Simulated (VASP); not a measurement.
# YAl7N8 (Cm) in VASP: further runs

The runs below take YAl7N8 through single point, with PBEsol.

All numbers are computed with VASP 6.6.1; they aren't measurements. Logs are shortened: lines on timing, memory, paths and dates and some standing lists are left out, and cuts for length are marked.

**1. The cell of the first run**

Symmetry: Cm, No. 8, monoclinic system. The conventional cell has a = 10.168 Å, b = 6.396 Å, c = 7.519 Å, α = 90.00°, β = 132.55°, γ = 90.00°. Within 2.6 Å of Y (site symmetry m) lie 4 N at 1.94 Å. Al (site symmetry 1) has 4 N at 1.94 Å within 2.6 Å. Al (site symmetry m) has 4 N at 1.94 Å within 2.6 Å. Al (site symmetry 1) has 4 N at 1.94 Å within 2.6 Å. Al (site symmetry m) has 4 N at 1.94 Å within 2.6 Å. Within 2.6 Å of Al (site symmetry m) lie 4 N at 1.94 Å. N (site symmetry m) has 3 Al at 1.94 Å and 1 Y at 1.94 Å within 2.6 Å. N (site symmetry m) has 4 Al at 1.94 Å within 2.6 Å.

**2. Single point, PBEsol**

File INCAR:

```
ALGO     = Normal         # electronic algorithm
EDIFF    = 1E-6           # SCF threshold, eV
ENCUT    = 600            # plane-wave cutoff, eV
GGA      = PS             # functional
GGA_COMPAT= False        
ISIF     = 2              # what is computed and relaxed
ISMEAR   = 0              # smearing method
LASPH    = True           # aspherical terms in the spheres
LCHARG   = False          # write CHGCAR
LREAL    = False          # projectors in reciprocal space
LWAVE    = False          # write WAVECAR
NBANDS   = 50             # bands
NELM     = 120            # most SCF steps
PREC     = Accurate       # precision mode
SIGMA    = 0.1            # smearing width, eV
```

File KPOINTS:

```
k-points
0
Gamma
  4 4 4
```

File POSCAR:

```
YAl7N8
1.0
    3.1980000000      0.0000000000      5.0842500000
    3.1980000000      0.0000000000     -5.0842500000
   -3.1980000000      5.5390984826      0.0000000000
Y Al N
1 7 8
Direct
    0.1666666700      0.1666666700      0.3333333300
    0.1666666700      0.1666666700      0.8333333300
    0.6666666700      0.6666666700      0.3333333300
    0.6666666700      0.6666666700      0.8333333300
    0.0833333300      0.5833333300      0.1666666700
    0.5833333300      0.0833333300      0.1666666700
    0.0833333300      0.5833333300      0.6666666700
    0.5833333300      0.0833333300      0.6666666700
    0.3576666700      0.9756666700      0.3333333300
    0.8576666700      0.4756666700      0.3333333300
    0.3576666700      0.9756666700      0.8333333300
    0.8576666700      0.4756666700      0.8333333300
    0.2743333300      0.3923333300      0.1666666700
    0.2743333300      0.3923333300      0.6666666700
    0.7743333300      0.8923333300      0.1666666700
    0.7743333300      0.8923333300      0.6666666700
```

Potentials or basis: VASP PAW PBE potentials, release 64 (Y_sv, Al, N).

The run is started by

```bash
> cat potpaw_PBE.64/Y_sv/POTCAR potpaw_PBE.64/Al/POTCAR potpaw_PBE.64/N/POTCAR > POTCAR
> mpirun -np 1 vasp_std > vasp.out
```

OUTCAR:

```text
EDIFF = 1E-6
   ENCUT = 600
   GGA = PS
   ISIF = 2
   ISMEAR = 0
   LASPH = True
   LREAL = False
   NELM = 120
   PREC = Accurate

 ion  position               nearest neighbor table
   1  0.167  0.167  0.333-  13 1.94  14 1.94  15 1.94   9 1.94   5 3.14   6 3.14   7 3.14   8 3.14
                             5 3.14   6 3.14   2 3.20   2 3.20   4 3.20   4 3.20   3 3.20   3 3.20
   2  0.167  0.167  0.833-  14 1.94  13 1.94  16 1.94  11 1.94   7 3.14   8 3.14   5 3.14   6 3.14
                             7 3.14   8 3.14   1 3.20   1 3.20   3 3.20   3 3.20   4 3.20   4 3.20
   3  0.667  0.667  0.333-  15 1.94  16 1.94  13 1.94  10 1.94   5 3.14   6 3.14   7 3.14   8 3.14
                             6 3.14   5 3.14   4 3.20   2 3.20   4 3.20   2 3.20   1 3.20   1 3.20
   4  0.667  0.667  0.833-  16 1.94  15 1.94  14 1.94  12 1.94   7 3.14   8 3.14   5 3.14   6 3.14
                             8 3.14   7 3.14   3 3.20   1 3.20   3 3.20   1 3.20   2 3.20   2 3.20
   5  0.083  0.583  0.167-  10 1.94  12 1.94   9 1.94  13 1.94   1 3.14   3 3.14   2 3.14   4 3.14
                             3 3.14   1 3.14   7 3.20   8 3.20   7 3.20   8 3.20   6 3.20   6 3.20
   6  0.583  0.083  0.167-   9 1.94  11 1.94  10 1.94  15 1.94   1 3.14   3 3.14   2 3.14   4 3.14
                             1 3.14   3 3.14   7 3.20   8 3.20   8 3.20   7 3.20   5 3.20   5 3.20
   7  0.083  0.583  0.667-  12 1.94  10 1.94  11 1.94  14 1.94   2 3.14   4 3.14   3 3.14   1 3.14
                             4 3.14   2 3.14   5 3.20   6 3.20   5 3.20   6 3.20   8 3.20   8 3.20
   8  0.583  0.083  0.667-  11 1.94   9 1.94  12 1.94  16 1.94   2 3.14   4 3.14   3 3.14   1 3.14
                             2 3.14   4 3.14   5 3.20   6 3.20   6 3.20   5 3.20   7 3.20   7 3.20
   9  0.358  0.976  0.333-   6 1.94   8 1.94   5 1.94   1 1.94
  10  0.858  0.476  0.333-   5 1.94   7 1.94   6 1.94   3 1.94
  11  0.358  0.976  0.833-   8 1.94   6 1.94   7 1.94   2 1.94
  12  0.858  0.476  0.833-   7 1.94   5 1.94   8 1.94   4 1.94
  13  0.274  0.392  0.167-   1 1.94   2 1.94   3 1.94   5 1.94
  14  0.274  0.392  0.667-   2 1.94   1 1.94   4 1.94   7 1.94
  15  0.774  0.892  0.167-   3 1.94   4 1.94   1 1.94   6 1.94
  16  0.774  0.892  0.667-   4 1.94   3 1.94   2 1.94   8 1.94

  LATTYP: Found a face centered orthorhombic cell.
 ALAT       =     6.3960000000
 B/A-ratio  =     1.5898217636
 C/A-ratio  =     1.7320508076

  Lattice vectors:

 A1 = (   0.0000000000,   5.5390984826,  -5.0842500000)
 A2 = (   3.1980000000,   5.5390984826,   0.0000000000)
 A3 = (   3.1980000000,   0.0000000000,  -5.0842500000)

Analysis of symmetry for initial positions (statically):
=====================================================================
 Subroutine PRICEL returns:
 Original cell was already a primitive cell.

 Routine SETGRP: Setting up the symmetry group for a
 face centered orthorhombic supercell.

 Subroutine GETGRP returns: Found  2 space group operations
 (whereof  2 operations were pure point group operations)
 out of a pool of  8 trial point group operations.

The static configuration has the point symmetry C_1h.

Analysis of symmetry for dynamics (positions and initial velocities):
=====================================================================
 Subroutine PRICEL returns:
 Original cell was already a primitive cell.

 Routine SETGRP: Setting up the symmetry group for a
 face centered orthorhombic supercell.

 Subroutine GETGRP returns: Found  2 space group operations
 (whereof  2 operations were pure point group operations)
 out of a pool of  8 trial point group operations.

The dynamic configuration has the point symmetry C_1h.

 Subroutine INISYM returns: Found  2 space group operations
 (whereof  2 operations are pure point group operations),
 and found     1 'primitive' translations

----------------------------------------------------------------------------------------

                                     Primitive cell

  volume of cell :     180.1252

  direct lattice vectors                    reciprocal lattice vectors
     3.198000000  0.000000000  5.084250000     0.156347717  0.090267397  0.098342922
     3.198000000  0.000000000 -5.084250000     0.156347717  0.090267397 -0.098342922
    -3.198000000  5.539098483  0.000000000     0.000000000  0.180534793  0.000000000

  length of vectors
     6.006396762  6.006396762  6.396000000     0.205582445  0.205582445  0.180534793

  position of ions in fractional coordinates (direct lattice)
[... 39 lines left out ...]

Automatic generation of k-mesh.
 Grid dimensions read from file:
 generate k-points for:    4    4    4

 Generating k-lattice:

  Cartesian coordinates                     Fractional coordinates (reciprocal lattice)
     0.039086929  0.022566849  0.024585730     0.250000000  0.000000000  0.000000000
     0.039086929  0.022566849 -0.024585730     0.000000000  0.250000000  0.000000000
     0.000000000  0.045133698  0.000000000     0.000000000  0.000000000  0.250000000

  Length of vectors
     0.051395611  0.051395611  0.045133698

  Shift w.r.t. Gamma in fractional coordinates (k-lattice)
     0.000000000  0.000000000  0.000000000

 Subroutine IBZKPT returns following result:
 ===========================================

 Found     24 irreducible k-points:

 Following reciprocal coordinates:
            Coordinates               Weight
  0.000000  0.000000  0.000000      1.000000
  0.250000  0.000000  0.000000      4.000000
  0.000000 -0.250000  0.000000      4.000000
  0.500000  0.000000  0.000000      2.000000
  0.000000  0.500000  0.000000      2.000000
  0.250000  0.250000  0.000000      4.000000
[... 16 lines left out ...]
 -0.250000  0.250000  0.500000      2.000000
  0.500000  0.500000  0.500000      1.000000
   k-points           NKPTS =     24   k-points in BZ     NKDIM =     24   number of bands    NBANDS=     50
   number of dos      NEDOS =    301   number of ions     NIONS =     16
   total plane-waves  NPLWV = 124416
   dimension x,y,z NGX =    48 NGY =   48 NGZ =   54
   dimension x,y,z NGXF=    96 NGYF=   96 NGZF=  108
   ions per type =               1   7   8
   NGX,Y,Z   is equivalent  to a cutoff of  13.29, 13.29, 14.04 a.u.
   NGXF,Y,Z  is equivalent  to a cutoff of  26.57, 26.57, 28.07 a.u.
 SYSTEM =  unknown system
   PREC   = accura    normal or accurate (medium, high low for compatibility)
   ISTART =      0    job   : 0-new  1-cont  2-samecut
   ICHARG =      2    charge: 1-file 2-atom 10-const
   ISPIN  =      1    spin polarized calculation?
   LNONCOLLINEAR =      F non collinear calculations
   LSORBIT =      F    spin-orbit coupling
   LASPH  =      T    aspherical Exc in radial PAW
   ENCUT  =  600.0 eV  44.10 Ry    6.64 a.u.  12.00 12.00 12.77*2*pi/ulx,y,z
   NELM   =    120;   NELMIN=  2; NELMDL= -5     # of ELM steps
   EDIFF  = 0.1E-05   stopping-criterion for ELM
   LREAL  =      F    real-space projection
   EDIFFG = 0.1E-04   stopping-criterion for IOM
   NSW    =      0    number of steps for IOM
   IBRION =     -1    ionic relax: 0-MD 1-quasi-New 2-CG
   NFREE  =      0    steps in history (QN), initial steepest desc. (CG)
   ISIF   =      2    stress and relaxation
   ISYM   =      2    0-nonsym 1-usesym 2-fastsym
   POTIM  = 0.5000    time-step for ionic-motion
   TEBEG  =    0.0;   TEEND  =   0.0 temperature during run
   PSTRESS=    0.0 pullay stress
   NELECT =      72.0000    total number of electrons
   NUPDOWN=      -1.0000    fix difference up-down
   EMIN   =  10.00;   EMAX   =-10.00  energy-range for DOS
   EFERMI =   0.00;   METHOD = LEGACY
   ISMEAR =     0;   SIGMA  =   0.10  broadening in eV -4-tet -1-fermi 0-gaus
   EFERMI_NEDOS =   21; number of points for ismear=-14 and -15
   IALGO  =     38    algorithm
   IMIX   =      4    mixing-type and parameters
     AMIX     =   0.40;   BMIX     =  1.00
     AMIX_MAG =   1.60;   BMIX_MAG =  1.00
  volume/ion in A,a.u.               =      11.26        75.97
  Fermi-wavevector in a.u.,A,eV,Ry     =   1.205945  2.278906 19.787000  1.454303
  Thomas-Fermi vector in A             =   2.341627
   LORBIT       =      0    0 simple, 1 ext, 2 COOP (PROOUT), +10 PAW based schemes
   GGA     = PS    functional components
   LHFCALC =     F    Hartree Fock is set to
   AEXX    =    0.0000 exact exchange contribution
   IVDW    =     0    specifies the selected vdW correction
   LEPSILON=     F    determine dielectric tensor
   LRPA    =     F    only Hartree local field effects (RPA)
 non-spin polarized calculation
 Gauss-broadening in eV      SIGMA  =   0.10
  energy-cutoff  :      600.00
  volume of cell :      180.13
 maximum number of plane-waves:      6036
   NGX = 23   NGY = 23   NGZ = 25

 number of electron      71.9999999 magnetization

 Free energy of the ion-electron system (eV)
  ---------------------------------------------------
  ext. energy  EPLUGINS =         0.00000000
  ---------------------------------------------------
  free energy    TOTEN  =      -124.00843722 eV

  energy without entropy =     -124.00843722  energy(sigma->0) =     -124.00843722

 E-fermi :   6.1682     XC(G=0): -10.9945

 val. band max:        5.6833696427   @ k =   0.0000   0.5000   0.0000
 cond. band min:       8.6910466168   @ k =   0.0000   0.0000   0.0000
 fundamental gap:      3.0076769741
 Fermi energy:         6.1681688719

 k-point     1 :       0.0000    0.0000    0.0000
  band No.  band energies     occupation
      1     -32.3406      2.00000
      2     -13.6792      2.00000
      3     -13.6756      2.00000
      4     -13.6608      2.00000
      5      -9.2888      2.00000
      6      -7.6849      2.00000
[... 1213 lines left out ...]
     47      13.1340      0.00000
     48      13.7463      0.00000
 [bands above 48 left out]

------------------------ aborting loop because EDIFF is reached ----------------------------------------

  FORCE on cell =-STRESS in cart. coord.  units (eV):
  Direction    XX          YY          ZZ          XY          YZ          ZX
  --------------------------------------------------------------------------------------
  -------------------------------------------------------------------------------------
  Total        5.7842806      5.8036034      6.3149874      0.0000000     -0.0107622      0.0000000
  in kB       51.4500141     51.6218866     56.1705445      0.0000000     -0.0957277      0.0000000
  external PRESSURE =      53.0808151 kB  Pullay stress =       0.0000000 kB

 VOLUME and BASIS-vectors are now :
 -----------------------------------------------------------------------------
  energy-cutoff  :      600.00
  volume of cell :      180.13
      direct lattice vectors                 reciprocal lattice vectors
     3.198000000  0.000000000  5.084250000     0.156347717  0.090267397  0.098342922
     3.198000000  0.000000000 -5.084250000     0.156347717  0.090267397 -0.098342922
    -3.198000000  5.539098483  0.000000000     0.000000000  0.180534793  0.000000000

 POSITION                                       TOTAL-FORCE (eV/Angst)
 -----------------------------------------------------------------------------------
      0.00000      1.84637      0.00000         0.000000     -0.029576     -0.693616
     -1.59900      4.61592      0.00000         0.424570      0.259877     -0.302847
      3.19800      1.84637      0.00000         0.000000     -0.502093     -0.558734
      1.59900      4.61592      0.00000        -0.424570      0.259877     -0.302847
      1.59900      0.92318     -2.54212         0.376998     -0.211370      0.358550
      1.59900      0.92318      2.54212        -0.376998     -0.211370      0.358550
[... 8 lines left out ...]
      4.79700      0.92318     -0.59994        -5.349909     -3.168232     -1.922768
      3.19800      3.69273     -0.59994         0.000000      0.072895      0.169500
 -----------------------------------------------------------------------------------
    total drift:                               -0.000029      0.000033      0.001237

  FREE ENERGIE OF THE ION-ELECTRON SYSTEM (eV)
  ---------------------------------------------------
  free  energy   TOTEN  =      -124.0084372224 eV

  energy  without entropy=     -124.0084372224  energy(sigma->0) =     -124.00843722
```

It took 8.2 min on 1 thread of Oxide Virtual Turin-like, shared host; peak memory 0.46 GiB.

What came out:

- Free energy: -124.0084 eV
- Pressure: 5.3 GPa
- Largest force: 6.583 eV/Å
- Band gap on the k mesh: 3.01 eV (least direct gap 3.21 eV)

Forces in eV/Å, atoms in the order of the input:
```
Y    0.000 -0.030 -0.694
Al   0.425  0.260 -0.303
Al   0.000 -0.502 -0.559
Al  -0.425  0.260 -0.303
Al   0.377 -0.211  0.359
Al  -0.377 -0.211  0.359
Al   0.000  0.433  0.130
Al   0.000 -0.016  0.194
N    0.000  0.111  6.521
N    0.000  0.054  0.198
N    0.025 -0.070 -0.089
N   -0.025 -0.070 -0.089
N    5.350 -3.168 -1.923
N    0.000  6.256 -2.048
N   -5.350 -3.168 -1.923
N    0.000  0.073  0.170
```

Caveat: the cell stands under pressure; the PAW data sets were made with another functional, which shifts forces and pressure a little.

(Continued in part 2 of 2.)
